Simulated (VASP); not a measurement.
Runs of VASP 6.6.1 on Pd. The structure is that of space group P6_3/mmc (No. 194), or close to it. The cells are those of the table. This isn't the form of Pd at room conditions, which is fcc.

```tsv
task	cell	cutoff (eV)	gap on the mesh (eV)	pressure (GPa)
single point	a = 2.612, b = 2.612, c = 8.611 Å, angles 90.0, 90.0, 120.0°, 4 atoms	520	none	39.5
single point	a = 2.662, b = 2.662, c = 8.780 Å, angles 90.0, 90.0, 120.0°, 4 atoms	520	none	(a)
single point	a = 2.724, b = 2.724, c = 8.992 Å, angles 90.0, 90.0, 120.0°, 4 atoms	520	none	1.6
relaxation of cell and atoms	relaxed to 40 GPa from a = 2.607, b = 2.607, c = 8.599 Å, angles 90.0, 90.0, 120.0°, 4 atoms	600	-	40.0
single point	a = 2.742, b = 2.742, c = 9.052 Å, angles 90.0, 90.0, 120.0°, 4 atoms	520	none	-2.3
```

Alike in all rows: level PBEsol; potentials or basis VASP PAW PBE potentials, release 64 (Pd); no spin polarisation; k mesh 18 × 18 × 6; smearing gaussian 0.1 eV.

Question: Estimate the missing entries.

Answer: (a) 19.6.

Caveats: the PAW data sets were made with another functional, which shifts forces and pressure a little; the cell stands under pressure (at least some runs); the cell is relaxed towards a set pressure, so the run minimises the enthalpy, not the energy (at least some runs); the highest band is partly filled, so the run has too few bands (at least some runs).

A k mesh can miss the band edges, and the runs leave out spin-orbit coupling on Pd.

A gap of «none» marks levels without a gap at the run's occupations.

Wall-clock times with 4 atoms in the input: PBEsol single point (3 runs), 2 to 2.7 min each; PBEsol cell relaxation, 5.4 min. They ran on one MPI rank of Intel Xeon Platinum 8488C (Sapphire Rapids). Launch command: `mpirun -np 1 vasp_std > vasp.out`. Each time covers all that its run computed. The hosts were shared with other jobs.
